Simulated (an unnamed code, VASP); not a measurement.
**Y: VASP beside the unnamed code**

File INCAR:

```
  PREC = Accurate
  ENCUT = 520
  EDIFF = 1E-6
  ISMEAR = 0
  SIGMA = 0.2
  LREAL = F
  LASPH = T
  NELM = 60
  ALGO = Normal
  ISIF = 2
  LWAVE = F
  LCHARG = F
  GGA = PE
  NBANDS = 18
```

KPOINTS

```
Automatic mesh
0
Gamma
  10 10 6
```

The input POSCAR:

```
Y
1.0
    3.6535431712      0.0000000000      0.0000000000
   -1.8267715856      3.1640612001      0.0000000000
    0.0000000000      0.0000000000      5.6988610241
Y
2
Direct
    0.3333333333      0.6666666667      0.2500000000
    0.6666666667      0.3333333333      0.7500000000
```

Input for the unnamed code:

```yaml
crystal:
  lattice:
    - [3.6535431712, 0.0, 0.0]
    - [-1.8267715856, 3.1640612001, 0.0]
    - [0.0, 0.0, 5.6988610241]
  atoms:
    - { symbol: "Y", position: [0.3333333333, 0.6666666667, 0.25] }
    - { symbol: "Y", position: [0.6666666667, 0.3333333333, 0.75] }
hamiltonian:
  xc: pbe
  pseudopotentials:
    kind: paw
    paw:
      "Y": "pseudopotentials/Y.paw"
basis:
  ecutwfc: 420
  fft_grid_basis: typed
kpoints:
  mp_grid: { grid: [10, 10, 6], shift: [0, 0, 0] }
magnetization:
  spin_polarized: false
scf:
  occupations: { method: gaussian, width: 0.2 }
  lower_state_search: "off"
output:
  stress: true
```

Alike in both runs: task single point; functional PBE; k mesh 10 × 10 × 6; occupations gaussian, width 0.2 eV; no spin polarisation.

|  | VASP | unnamed code |
| --- | --- | --- |
| version | VASP 6.6.1 | unnamed code |
| potentials or method | VASP PAW PBE potentials, release 64 (Y_sv) | plane waves (420 eV) with PAW, scalar-relativistic |
| plane-wave cutoff (eV) | 520 | 420 |
| valence electrons in the cell | 22 | 22 |

The unnamed code gave:

```
pressure (GPa)                                                : -0.1
traceless stress, the component that is largest in VASP (GPa) : -0.07
```

Q: Estimate VASP's values.

A: Pressure (GPa): -0.2; traceless stress, the component that is largest in VASP (GPa): -0.07.

Time and hardware:

|  | VASP | unnamed code |
| --- | --- | --- |
| wall time | not given | 4 s |
| run on | 1 core | 1 thread |
| processor | Intel Xeon 8259CL | Intel Xeon Platinum 8259CL (Skylake/Cascade Lake) |
| launch command | `mpirun -np 1 vasp_std > vasp.out` | `dft run input.yaml --threads 1 --pin off --max-ram 3584MiB --backend cpu --events-out ev --progress --plain --runs-dir out` |

Each time is that of a single run on a shared host, so it is rough. A time includes anything else that the run computed. The unnamed code was a development build. These times show the scale of the cost.
